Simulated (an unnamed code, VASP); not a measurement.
AlN: VASP beside the unnamed code

Contents of INCAR:

```
PREC     = Accurate       # precision mode
ENCUT    = 520            # plane-wave cutoff, eV
EDIFF    = 1E-6           # SCF threshold, eV
ISMEAR   = 0              # smearing method
SIGMA    = 0.05           # smearing width, eV
LREAL    = F              # projectors in reciprocal space
LASPH    = T              # aspherical terms in the spheres
NELM     = 120            # most SCF steps
ALGO     = Normal         # electronic algorithm
ISIF     = 2              # what is computed and relaxed
LWAVE    = F              # write WAVECAR
LCHARG   = F              # write CHGCAR
LDIPOL   = T            
IDIPOL   = 3            
DIPOL    = 0.5 0.5 0.383
GGA      = PE             # functional
IVDW     = 12             # dispersion correction
NBANDS   = 16             # bands
GGA_COMPAT= F            
NELMDL   = -8
```

KPOINTS

```
regular mesh
0
Gamma
  9 9 1
```

The input POSCAR:

```
AlN
1.0
    3.1210850460      0.0000000000      0.0000000000
   -1.5605425230      2.7029389372      0.0000000000
    0.0000000000      0.0000000000     17.5000000000
Al N
2 2
Direct
    0.3333333333      0.6666666667      0.2571428571
    0.3333333333      0.8333333333      0.5085714286
    0.6666666667      0.3333333333      0.2571428571
    0.6666666667      0.5000000000      0.5085714286
```

Input for the unnamed code:

```yaml
crystal:
  lattice:
    - [3.121085046, 0.0, 0.0]
    - [-1.560542523, 2.7029389372, 0.0]
    - [0.0, 0.0, 17.5]
  atoms:
    - { symbol: Al, position: [0.3333333333, 0.6666666667, 0.2571428571] }
    - { symbol: "N", position: [0.6666666667, 0.3333333333, 0.2571428571] }
    - { symbol: Al, position: [0.3333333333, 0.8333333333, 0.5085714286] }
    - { symbol: "N", position: [0.6666666667, 0.5, 0.5085714286] }
basis:
  ecutwfc: 420
kpoints:
  mp_grid: { grid: [9, 9, 1] }
hamiltonian:
  xc: pbe
  pseudopotentials: { kind: paw, paw: { folder: soft_1 } }
  dispersion: d3bj
scf:
  occupations: { method: gaussian, width: 0.05 }
output:
  forces: true
  eigenvalues: true
  write_density: true
  write_potential: true
  elf: true
  volumetric_format: npy
efield:
  axis: 3
  dipole_correction: true
  ramp_width: 0.04
```

Alike in both runs: task single point; functional PBE; dispersion D3(BJ); k mesh 9 × 9 × 1; occupations gaussian, width 0.05 eV; no spin polarisation.

|  | VASP | unnamed code |
| --- | --- | --- |
| version | VASP 6.6.1 | unnamed code |
| potentials or method | VASP PAW PBE potentials, release 64 (Al, N) | scalar-relativistic, plane waves, PAW |
| plane-wave cutoff (eV) | 520 | 420 |
| valence electrons in the cell | 16 | 16 |

```csv
,VASP,unnamed code,unnamed code less VASP
gap on the k mesh at the Fermi level (eV),2.46,2.46,-0.001
least direct gap on the mesh (eV),3.24,3.24,-0.004
rms of the force components (eV/Å),0.026,0.026,0.0000
```

The unnamed code's warnings: xc potential rough in thin density.

How long it took:

|  | VASP | unnamed code |
| --- | --- | --- |
| wall time | not given | 11 s |
| run on | 1 core | 1 thread |
| processor | Intel Xeon 8481C | Arm Neoverse V1 |
| launch command | `mpirun -np 1 vasp_std > vasp.out` | `dft run input.yaml --threads 1 --pin off --max-ram 3072MiB --backend cpu --events-out ev --progress --plain --runs-dir out` |

Each run was timed once on a shared host, so it is rough. A time includes anything else that the run computed. The unnamed code was a development build. These times show the scale of the cost.
